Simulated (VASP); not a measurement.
**Zn3CdTe4: single point with PBE**

Crystal: Zn3CdTe4.

```
CELL_PARAMETERS angstrom
4.28549 0.00000 0.00000
-2.14275 3.71135 0.00000
0.00000 0.00000 14.25709
ATOMIC_POSITIONS crystal
Zn 0.33333 0.66667 0.50014
Zn 0.66667 0.33333 0.25764
Zn 0.66667 0.33333 0.74176
Cd 0.33333 0.66667 0.00538
Te 0.33333 0.66667 0.19836
Te 0.33333 0.66667 0.68275
Te 0.66667 0.33333 0.44034
Te 0.66667 0.33333 0.92363
```

```
Program             : VASP 6.6.1
Task                : single point
Functional          : PBE
Potentials or basis : VASP PAW PBE potentials, release 64 (Zn, Cd, Te)
Cutoff              : 520 eV
k mesh              : 6 × 6 × 2
Occupations         : gaussian, width 0.02 eV
Spin                : no spin polarisation
```

* Pressure: 4.8 GPa
* Largest force: 0.011 eV/Å
* Band gap on the k mesh: 1.09 eV

Forces in eV/Å, atoms in the order of the input:
```
Zn   0.000  0.000 -0.001
Zn   0.000  0.000  0.000
Zn   0.000  0.000 -0.003
Cd   0.000  0.000  0.001
Te   0.000  0.000  0.011
Te   0.000  0.000  0.000
Te   0.000  0.000  0.001
Te   0.000  0.000 -0.010
```

Levels at points of the mesh, in eV from the valence-band top:
| k point | band 34 | band 35 | band 36 | band 37 | band 38 | band 39 |
| --- | --- | --- | --- | --- | --- | --- |
| (0.00, 0.00, 0.00) | -0.35 | 0.00 | 0.00 | 1.09 | 1.40 | 1.85 |
| (0.50, 0.00, 0.00) | -1.92 | -1.69 | -0.98 | 1.80 | 1.86 | 2.10 |
| (0.00, 0.00, 0.50) | -0.43 | -0.05 | -0.05 | 1.38 | 1.71 | 2.04 |
| (0.50, 0.00, 0.50) | -1.73 | -1.47 | -1.08 | 1.85 | 1.90 | 1.93 |

Wall time 2.5 min on 1 thread of Intel Xeon 8481C, on a shared host, peak memory 0.4 GiB.

Caveat: the cell stands under pressure; spin-orbit coupling is left out, which moves the levels of the heavy elements. A k mesh can miss the band edges.
